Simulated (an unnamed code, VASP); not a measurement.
**Two plane-wave programs on Ni**

INCAR

```
PREC = Accurate
ENCUT = 600
EDIFF = 1E-7
ISMEAR = 0
SIGMA = 0.1
LREAL = F
LASPH = T
NELM = 60
ALGO = Fast
ISIF = 3
LWAVE = F
LCHARG = F
GGA = PS
IBRION = 2
NSW = 100
EDIFFG = -0.01
KPAR = 4
```

File KPOINTS:

```
Automatic mesh
0
Gamma
  26 26 26
```

The input POSCAR:

```
Ni
1.0
    0.0000000000      2.0520687026      4.3197234927
    1.2159217432      0.0000000000      4.3197234927
    1.2159217432      2.0520687026      0.0000000000
Ni
2
Direct
    0.8682047863      0.8682047863      0.1317952137
    0.1317952137      0.1317952137      0.8682047863
```

Input for the unnamed code:

```yaml
crystal:
  lattice:
    - [0.0, 2.0520687026, 4.3197234927]
    - [1.2159217432, 0.0, 4.3197234927]
    - [1.2159217432, 2.0520687026, 0.0]
  atoms:
    - { symbol: Ni, position: [0.8682047863, 0.8682047863, 0.1317952137] }
    - { symbol: Ni, position: [0.1317952137, 0.1317952137, 0.8682047863] }
basis:
  ecutwfc: 420
kpoints:
  mp_grid: { grid: [26, 26, 26] }
hamiltonian:
  xc: pbesol
scf:
  occupations: { method: gaussian, width: 0.1 }
output:
  forces: true
  stress: true
  eigenvalues: true
relax:
  adjacent_minimum: "off"
  f_tol: 0.01
  max_steps: 80
  cell: { stress_tol: 0.05 }
```

Alike in both runs: task relaxation of cell and atoms; functional PBEsol; k mesh 26 × 26 × 26; occupations gaussian, width 0.1 eV; no spin polarisation.

|  | VASP | unnamed code |
| --- | --- | --- |
| version | VASP 6.6.1 | unnamed code |
| potentials or method | VASP PAW PBE potentials, release 64 (Ni) | scalar-relativistic, plane waves, PAW |
| plane-wave cutoff (eV) | 600 | 420 |
| valence electrons in the cell | 20 | 36 |

```tsv
	VASP	unnamed code	unnamed code less VASP
gap on the k mesh at the Fermi level, each at its own relaxed structure (eV)	none	none	-
relaxed volume (Å³/atom)	10.79	10.80	+0.011
relaxed length of the cell vector where the two differ most in proportion (Å)	4.778	4.781	+0.0036
```

VASP's potentials were made for PBE, not for PBEsol. A gap of «none» marks a metal or a gap that the smearing closes. VASP's potentials hold 20 valence electrons a cell and the unnamed code's 36, so a difference there can come from the potentials and not from the codes.
